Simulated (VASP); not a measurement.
# SiGe (P6_3mc) in VASP: a series of runs, part 2 of 2

VASP 6.6.1. Earlier steps stand in the parts before.

### 3 Single point, PBEsol (atoms shifted along a free coordinate)

INCAR

```
PREC = Accurate
ENCUT = 520
EDIFF = 1E-6
ISMEAR = 0
SIGMA = 0.03
LREAL = F
LASPH = T
NELM = 100
ALGO = Normal
ISIF = 2
LWAVE = F
LCHARG = F
GGA = PS
NBANDS = 26
```

KPOINTS

```
Automatic mesh
0
Gamma
  12 12 6
```

POSCAR

```
SiGe
1.0
    3.8298598834      0.0000000000      0.0000000000
   -1.9149299417      3.3167559519      0.0000000000
    0.0000000000      0.0000000000      6.3265237446
Si Ge
2 2
Direct
    0.6666666667      0.3333333333      0.8745463082
    0.3333333333      0.6666666667      0.3745463082
    0.6666666667      0.3333333333      0.5082128633
    0.3333333333      0.6666666667      0.0082128633
```

Potentials or basis: VASP PAW PBE potentials, release 64 (Si, Ge_d).

The run is started by

```bash
$ cat potpaw_PBE.64/Si/POTCAR potpaw_PBE.64/Ge_d/POTCAR > POTCAR
$ mpirun -np 1 vasp_std > vasp.out
```

OUTCAR:

```text
PREC = Accurate
   ENCUT = 520
   EDIFF = 1E-6
   ISMEAR = 0
   LREAL = F
   LASPH = T
   NELM = 100
   ISIF = 2
   GGA = PS

 ion  position               nearest neighbor table
   1  0.667  0.333  0.875-   3 2.32   4 2.37   4 2.37   4 2.37
   2  0.333  0.667  0.375-   4 2.32   3 2.37   3 2.37   3 2.37
   3  0.667  0.333  0.508-   1 2.32   2 2.37   2 2.37   2 2.37
   4  0.333  0.667  0.008-   2 2.32   1 2.37   1 2.37   1 2.37

  LATTYP: Found a hexagonal cell.
 ALAT       =     3.8298598834
 C/A-ratio  =     1.6518943087

  Lattice vectors:

 A1 = (   3.8298598834,   0.0000000000,   0.0000000000)
 A2 = (  -1.9149299417,   3.3167559519,   0.0000000000)
 A3 = (   0.0000000000,   0.0000000000,   6.3265237446)

Analysis of symmetry for initial positions (statically):
=====================================================================
 Subroutine PRICEL returns:
 Original cell was already a primitive cell.

 Routine SETGRP: Setting up the symmetry group for a
 hexagonal supercell.

 Subroutine GETGRP returns: Found 12 space group operations
[... 170 lines left out ...]

 E-fermi :   6.3694     XC(G=0): -10.1224

 val. band max:        6.2856471560   @ k =   0.0000   0.0000   0.0000
 cond. band min:       6.4552655327   @ k =   0.5000   0.0000   0.0000
 fundamental gap:      0.1696183767
 Fermi energy:         6.3693751447

 k-point     1 :       0.0000    0.0000    0.0000
  band No.  band energies     occupation
      1     -18.4564      2.00000
      2     -18.4560      2.00000
      3     -18.4459      2.00000
      4     -18.4459      2.00000
      5     -18.4419      2.00000
      6     -18.4419      2.00000
[... 685 lines left out ...]
     25      13.4173      0.00000
     26      13.7855      0.00000

 [... further k-points ...]

------------------------ aborting loop because EDIFF is reached ----------------------------------------

  FORCE on cell =-STRESS in cart. coord.  units (eV):
  Direction    XX          YY          ZZ          XY          YZ          ZX
  --------------------------------------------------------------------------------------
  -------------------------------------------------------------------------------------
  Total        1.8570953      1.8570953      3.8474340      0.0000000      0.0000000     -0.0000000
  in kB       37.0239910     37.0239910     76.7043897      0.0000000      0.0000000     -0.0000000
  external PRESSURE =      50.2507905 kB  Pullay stress =       0.0000000 kB

 VOLUME and BASIS-vectors are now :
 -----------------------------------------------------------------------------
  energy-cutoff  :      520.00
  volume of cell :       80.36
      direct lattice vectors                 reciprocal lattice vectors
     3.829859883  0.000000000  0.000000000     0.261106158  0.150749711  0.000000000
    -1.914929942  3.316755952  0.000000000     0.000000000  0.301499421  0.000000000
     0.000000000  0.000000000  6.326523745     0.000000000  0.000000000  0.158064688

 POSITION                                       TOTAL-FORCE (eV/Angst)
 -----------------------------------------------------------------------------------
      1.91493      1.10559      5.53284         0.000000     -0.000000      0.686627
     -0.00000      2.21117      2.36958         0.000000      0.000000      0.686627
      1.91493      1.10559      3.21522         0.000000      0.000000     -0.686627
     -0.00000      2.21117      0.05196        -0.000000      0.000000     -0.686627
 -----------------------------------------------------------------------------------
    total drift:                               -0.000001     -0.000001     -0.000806

  FREE ENERGIE OF THE ION-ELECTRON SYSTEM (eV)
  ---------------------------------------------------
  free  energy   TOTEN  =       -21.1618804631 eV

  energy  without entropy=      -21.1618804302  energy(sigma->0) =      -21.16188045
```

OSZICAR:

```text
N       E                     dE             d eps       ncg     rms          rms(c)
DAV:   1     0.262445408198E+03    0.26245E+03   -0.17710E+04  4578   0.306E+03
DAV:   2     0.211149231573E+02   -0.24133E+03   -0.23227E+03  4032   0.625E+02
DAV:   3    -0.198977954770E+02   -0.41013E+02   -0.40500E+02  4838   0.154E+02
DAV:   4    -0.215612657570E+02   -0.16635E+01   -0.16599E+01  4732   0.340E+01
DAV:   5    -0.215956066576E+02   -0.34341E-01   -0.34331E-01  4872   0.554E+00    0.627E+00
DAV:   6    -0.212981380676E+02    0.29747E+00   -0.12314E-01  4536   0.244E+00    0.366E+00
DAV:   7    -0.211594050444E+02    0.13873E+00   -0.21443E-01  4296   0.285E+00    0.240E-01
DAV:   8    -0.211616102277E+02   -0.22052E-02   -0.18416E-02  4866   0.135E+00    0.111E-01
DAV:   9    -0.211617798437E+02   -0.16962E-03   -0.44652E-04  5180   0.186E-01    0.842E-02
DAV:  10    -0.211618581292E+02   -0.78285E-04   -0.86596E-05  4724   0.847E-02    0.270E-02
DAV:  11    -0.211618794922E+02   -0.21363E-04   -0.21622E-05  4284   0.247E-02    0.462E-03
DAV:  12    -0.211618804631E+02   -0.97088E-06   -0.13240E-06  3896   0.109E-02
   1 F= -.21161880E+02 E0= -.21161880E+02  d E =-.329204E-07
```

It took 1.7 min on 1 thread of Intel Xeon Platinum 8259CL at 2.50GHz (Skylake/Cascade Lake), shared host; peak memory 0.27 GiB.

What came out:

```yaml
Free_energy: -21.1619 eV
Pressure: 5.0 GPa
Largest_force: 0.687 eV/Å
Band_gap_on_the_k_mesh: 0.17 eV (least direct gap 0.51 eV)
```

Forces in eV/Å, atoms in the order of the input:
```
Si   0.000  0.000  0.687
Si   0.000  0.000  0.687
Ge   0.000  0.000 -0.687
Ge   0.000  0.000 -0.687
```

Stress tensor (GPa, compression positive):
```
3.70 0.00 0.00
0.00 3.70 0.00
0.00 0.00 7.67
```

Caveat: the cell differs from its parent crystal (atoms shifted along a free coordinate); the cell stands under pressure; semilocal functionals underestimate gaps, and a narrow one can read as zero; the PAW data sets were made with another functional, which shifts forces and pressure a little.

### 4 Single point, PBEsol (atoms shifted along a free coordinate)

INCAR

```
SYSTEM = SiGe
PREC = Accurate
ENCUT = 520
EDIFF = 1E-6
ISMEAR = 0
SIGMA = 0.03
LREAL = .FALSE.
LASPH = .TRUE.
NELM = 100
ALGO = Normal
ISIF = 2
LWAVE = .FALSE.
LCHARG = .FALSE.
GGA = PS
NBANDS = 26
```

KPOINTS

```
Automatic mesh
0
G
  12 12 6
  0 0 0
```

POSCAR: that of step 3 with these lines changed.

```diff
@@ -10,3 +10,3 @@
     0.3333333333      0.6666666667      0.3745463082
-    0.6666666667      0.3333333333      0.5082128633
-    0.3333333333      0.6666666667      0.0082128633
+    0.6666666667      0.3333333333      0.4926925203
+    0.3333333333      0.6666666667     -0.0073074797
```

The run is started by

```bash
$ cat potpaw_PBE.64/Si/POTCAR potpaw_PBE.64/Ge_d/POTCAR > POTCAR
$ mpirun -np 1 vasp_std > vasp.out
```

Run time: 1.8 min. Hardware: 1 thread of Intel Xeon Platinum 8259CL at 2.50GHz (Skylake/Cascade Lake), shared host; peak memory 0.27 GiB.

It converged, with:

| Item | Value |
| --- | --- |
| Free energy | -21.1603 eV |
| Pressure | 5.2 GPa |
| Largest force | 0.637 eV/Å |
| Band gap on the k mesh | 0.26 eV (least direct gap 0.53 eV) |

Forces in eV/Å, atoms in the order of the input:
```
Si   0.000  0.000 -0.637
Si   0.000  0.000 -0.637
Ge   0.000  0.000  0.637
Ge   0.000  0.000  0.637
```

Stress tensor (GPa, compression positive):
```
6.32 0.00 0.00
0.00 6.32 0.00
0.00 0.00 2.89
```

Levels at points of the mesh, in eV from the valence-band top:
| k point | band 16 | band 17 | band 18 | band 19 | band 20 | band 21 |
| --- | --- | --- | --- | --- | --- | --- |
| (0.00, 0.00, 0.00) | -0.07 | -0.07 | 0.00 | 0.53 | 1.94 | 2.13 |
| (0.50, 0.00, 0.00) | -3.36 | -3.05 | -1.69 | 0.26 | 2.10 | 3.43 |
| (0.00, 0.00, 0.50) | -1.03 | -1.03 | -1.03 | 1.35 | 1.35 | 3.13 |
| (0.50, 0.00, 0.50) | -2.69 | -2.56 | -2.56 | 0.73 | 0.73 | 1.66 |

Caveat: the cell differs from its parent crystal (atoms shifted along a free coordinate); the cell stands under pressure; semilocal functionals underestimate gaps, and a narrow one can read as zero; the PAW data sets were made with another functional, which shifts forces and pressure a little.

### 5 Single point, PBEsol

This run uses another cell than the first one, of 20.09 Å³/atom.

INCAR: that of step 4 with these lines changed.

```diff
@@ -3,3 +3,3 @@
 ENCUT = 520
-EDIFF = 1E-6
+EDIFF = 1E-7
 ISMEAR = 0
@@ -8,3 +8,3 @@
 LASPH = .TRUE.
-NELM = 100
+NELM = 60
 ALGO = Normal
```

KPOINTS

```
regular mesh
0
G
  12 12 6
  0 0 0
```

POSCAR: that of step 4 with these lines changed.

```diff
@@ -10,3 +10,3 @@
     0.3333333333      0.6666666667      0.3745463082
-    0.6666666667      0.3333333333      0.4926925203
-    0.3333333333      0.6666666667     -0.0073074797
+    0.6666666667      0.3333333333      0.5004526918
+    0.3333333333      0.6666666667      0.0004526918
```

Potentials or basis: VASP PAW PBE potentials, release 64 (Si, Ge_d).

The run is started by

```bash
$ cat potpaw_PBE.64/Si/POTCAR potpaw_PBE.64/Ge_d/POTCAR > POTCAR
$ mpirun -np 1 vasp_std > vasp.out
```

OUTCAR:

```text
SYSTEM = SiGe
   PREC = Accurate
   ENCUT = 520
   EDIFF = 1E-7
   ISMEAR = 0
   LREAL = .FALSE.
   LASPH = .TRUE.
   NELM = 60
   ISIF = 2
   GGA = PS

 ion  position               nearest neighbor table
   1  0.667  0.333  0.875-   4 2.35   4 2.35   4 2.35   3 2.37
   2  0.333  0.667  0.375-   3 2.35   3 2.35   3 2.35   4 2.37
   3  0.667  0.333  0.500-   2 2.35   2 2.35   2 2.35   1 2.37
   4  0.333  0.667  0.000-   1 2.35   1 2.35   1 2.35   2 2.37

  LATTYP: Found a hexagonal cell.
 ALAT       =     3.8298598834
 C/A-ratio  =     1.6518943087

  Lattice vectors:

 A1 = (   3.8298598834,   0.0000000000,   0.0000000000)
 A2 = (  -1.9149299417,   3.3167559519,   0.0000000000)
 A3 = (   0.0000000000,   0.0000000000,   6.3265237446)

Analysis of symmetry for initial positions (statically):
=====================================================================
 Subroutine PRICEL returns:
 Original cell was already a primitive cell.

 Routine SETGRP: Setting up the symmetry group for a
 hexagonal supercell.

 Subroutine GETGRP returns: Found 12 space group operations
 (whereof  6 operations were pure point group operations)
 out of a pool of 24 trial point group operations.

The static configuration has the point symmetry C_3v.
 The point group associated with its full space group is C_6v.

Analysis of symmetry for dynamics (positions and initial velocities):
=====================================================================
 Subroutine PRICEL returns:
 Original cell was already a primitive cell.

 Routine SETGRP: Setting up the symmetry group for a
 hexagonal supercell.

 Subroutine GETGRP returns: Found 12 space group operations
 (whereof  6 operations were pure point group operations)
 out of a pool of 24 trial point group operations.
[... 120 lines left out ...]
   EFERMI =   0.00;   METHOD = LEGACY
   ISMEAR =     0;   SIGMA  =   0.03  broadening in eV -4-tet -1-fermi 0-gaus
   EFERMI_NEDOS =   21; number of points for ismear=-14 and -15
   IALGO  =     38    algorithm
   IMIX   =      4    mixing-type and parameters
     AMIX     =   0.40;   BMIX     =  1.00
     AMIX_MAG =   1.60;   BMIX_MAG =  1.00
  volume/ion in A,a.u.               =      20.09       135.58
  Fermi-wavevector in a.u.,A,eV,Ry     =   1.252627  2.367122 21.348558  1.569075
  Thomas-Fermi vector in A             =   2.386518
   LORBIT       =      0    0 simple, 1 ext, 2 COOP (PROOUT), +10 PAW based schemes
   GGA     = PS    functional components
   LHFCALC =     F    Hartree Fock is set to
   AEXX    =    0.0000 exact exchange contribution
   IVDW    =     0    specifies the selected vdW correction
   LEPSILON=     F    determine dielectric tensor
   LRPA    =     F    only Hartree local field effects (RPA)
 non-spin polarized calculation
 Gauss-broadening in eV      SIGMA  =   0.03
  energy-cutoff  :      520.00
  volume of cell :       80.36
 maximum number of plane-waves:      2200
   NGX = 15   NGY = 15   NGZ = 23

 number of electron      36.0000018 magnetization

 Free energy of the ion-electron system (eV)
  ---------------------------------------------------
  ext. energy  EPLUGINS =         0.00000000
  ---------------------------------------------------
  free energy    TOTEN  =       -21.19358030 eV

  energy without entropy =      -21.19358030  energy(sigma->0) =      -21.19358030

 E-fermi :   6.2625     XC(G=0): -10.1203

 val. band max:        6.1405615484   @ k =   0.0000   0.0000   0.0000
 cond. band min:       6.3923606786   @ k =   0.5000   0.0000   0.0000
 fundamental gap:      0.2517991302
 Fermi energy:         6.2625459782

 k-point     1 :       0.0000    0.0000    0.0000
  band No.  band energies     occupation
      1     -18.4489      2.00000
      2     -18.4487      2.00000
      3     -18.4451      2.00000
      4     -18.4451      2.00000
      5     -18.4417      2.00000
      6     -18.4417      2.00000
[... 685 lines left out ...]
     25      13.3817      0.00000
     26      13.7407      0.00000

 [... further k-points ...]

------------------------ aborting loop because EDIFF is reached ----------------------------------------

  FORCE on cell =-STRESS in cart. coord.  units (eV):
  Direction    XX          YY          ZZ          XY          YZ          ZX
  --------------------------------------------------------------------------------------
  -------------------------------------------------------------------------------------
  Total        2.5036256      2.5036256      2.5315175      0.0000000      0.0000000      0.0000000
  in kB       49.9135450     49.9135450     50.4696130      0.0000000      0.0000000      0.0000000
  external PRESSURE =      50.0989010 kB  Pullay stress =       0.0000000 kB

 VOLUME and BASIS-vectors are now :
 -----------------------------------------------------------------------------
  energy-cutoff  :      520.00
  volume of cell :       80.36
      direct lattice vectors                 reciprocal lattice vectors
     3.829859883  0.000000000  0.000000000     0.261106158  0.150749711  0.000000000
    -1.914929942  3.316755952  0.000000000     0.000000000  0.301499421  0.000000000
     0.000000000  0.000000000  6.326523745     0.000000000  0.000000000  0.158064688

 POSITION                                       TOTAL-FORCE (eV/Angst)
 -----------------------------------------------------------------------------------
      1.91493      1.10559      5.53284        -0.000000     -0.000000     -0.024512
     -0.00000      2.21117      2.36958         0.000000      0.000000     -0.024512
      1.91493      1.10559      3.16613        -0.000000      0.000000      0.024512
     -0.00000      2.21117      0.00286         0.000000     -0.000000      0.024512
 -----------------------------------------------------------------------------------
    total drift:                               -0.000000     -0.000000      0.000040

  FREE ENERGIE OF THE ION-ELECTRON SYSTEM (eV)
  ---------------------------------------------------
  free  energy   TOTEN  =       -21.1935802954 eV

  energy  without entropy=      -21.1935802954  energy(sigma->0) =      -21.19358030
```

Run time: 1.9 min. Hardware: 1 thread of Intel Xeon Platinum 8259CL at 2.50GHz (Skylake/Cascade Lake), shared host; peak memory 0.27 GiB.

Results:

- Free energy: -21.1936 eV
- Pressure: 5.0 GPa
- Largest force: 0.025 eV/Å
- Band gap on the k mesh: 0.25 eV (least direct gap 0.56 eV)

Forces on the atoms (eV/Å):
```
Si   0.000  0.000 -0.025
Si   0.000  0.000 -0.025
Ge   0.000  0.000  0.025
Ge   0.000  0.000  0.025
```

Caveat: the cell stands under pressure; semilocal functionals underestimate gaps, and a narrow one can read as zero; the PAW data sets were made with another functional, which shifts forces and pressure a little. A k mesh can miss the band edges.

### 6 Single point, PBEsol (atoms shifted along a free coordinate)

INCAR: that of step 5 with these lines changed.

```diff
@@ -3,3 +3,3 @@
 ENCUT = 520
-EDIFF = 1E-7
+EDIFF = 1E-6
 ISMEAR = 0
```

KPOINTS is that of step 5.

POSCAR

```
SiGe
1.0
    3.8654920470      0.0000000000      0.0000000000
   -1.9327460235      3.3476143109      0.0000000000
    0.0000000000      0.0000000000      6.3853843130
Si Ge
2 2
Direct
    0.6666666667      0.3333333333      0.8745463082
    0.3333333333      0.6666666667      0.3745463082
    0.6666666667      0.3333333333      0.4926925203
    0.3333333333      0.6666666667     -0.0073074797
```

Potentials or basis: VASP PAW PBE potentials, release 64 (Si, Ge_d).

The run is started by

```bash
$ cat potpaw_PBE.64/Si/POTCAR potpaw_PBE.64/Ge_d/POTCAR > POTCAR
$ mpirun -np 1 vasp_std > vasp.out
```

Wall time 2.3 min (1 thread of Intel Xeon Platinum 8259CL at 2.50GHz (Skylake/Cascade Lake), shared host); peak memory 0.28 GiB.

It converged, with:

```
Free energy            : -21.2141 eV
Pressure               : 2.5 GPa
Largest force          : 0.599 eV/Å
Band gap on the k mesh : 0.29 eV (least direct gap 0.44 eV)
```

Forces in eV/Å, atoms in the order of the input:
```
Si   0.000  0.000 -0.599
Si   0.000  0.000 -0.599
Ge   0.000  0.000  0.599
Ge   0.000  0.000  0.599
```

Stress tensor (GPa, compression positive):
```
3.47 0.00 0.00
0.00 3.47 0.00
0.00 0.00 0.46
```

Levels at points of the mesh, in eV from the valence-band top:
```csv
k point,band 16,band 17,band 18,band 19,band 20,band 21
"(0.00, 0.00, 0.00)",-0.09,-0.09,0.00,0.44,1.75,2.13
"(0.50, 0.00, 0.00)",-3.27,-2.95,-1.66,0.29,2.03,3.44
"(0.00, 0.00, 0.50)",-1.01,-1.01,-1.01,1.24,1.24,3.11
"(0.50, 0.00, 0.50)",-2.62,-2.51,-2.51,0.71,0.71,1.69
```

Caveat: the cell differs from its parent crystal (atoms shifted along a free coordinate); semilocal functionals underestimate gaps, and a narrow one can read as zero; the PAW data sets were made with another functional, which shifts forces and pressure a little. A k mesh can miss the band edges.

### 7 Overview

| cell | gap on the mesh (eV) | pressure (GPa) | largest force (eV/Å) |
| --- | --- | --- | --- |
| a = 3.794, b = 3.794, c = 6.267 Å, angles 90.0, 90.0, 120.0°, 4 atoms, atomic positions A | 0.20 | 8.1 | 0.04 |
| a = 3.830, b = 3.830, c = 6.327 Å, angles 90.0, 90.0, 120.0°, 4 atoms, atomic positions B | 0.17 | 5.0 | 0.69 |
| a = 3.830, b = 3.830, c = 6.327 Å, angles 90.0, 90.0, 120.0°, 4 atoms, atomic positions C | 0.26 | 5.2 | 0.64 |
| a = 3.830, b = 3.830, c = 6.327 Å, angles 90.0, 90.0, 120.0°, 4 atoms, atomic positions A | 0.25 | 5.0 | 0.02 |
| a = 3.865, b = 3.865, c = 6.385 Å, angles 90.0, 90.0, 120.0°, 4 atoms, atomic positions C | 0.29 | 2.5 | 0.60 |

Alike in all rows: task single point; level PBEsol; potentials or basis VASP PAW PBE potentials, release 64 (Si, Ge_d); no spin polarisation; k mesh 12 × 12 × 6; cutoff (eV) 520; smearing gaussian 0.03 eV.

Caveats: semilocal functionals underestimate gaps, and a narrow one can read as zero; the PAW data sets were made with another functional, which shifts forces and pressure a little; the cell stands under pressure (at least some runs).

Total energies depend on the potentials used, so only differences within one code and one set of settings carry meaning.
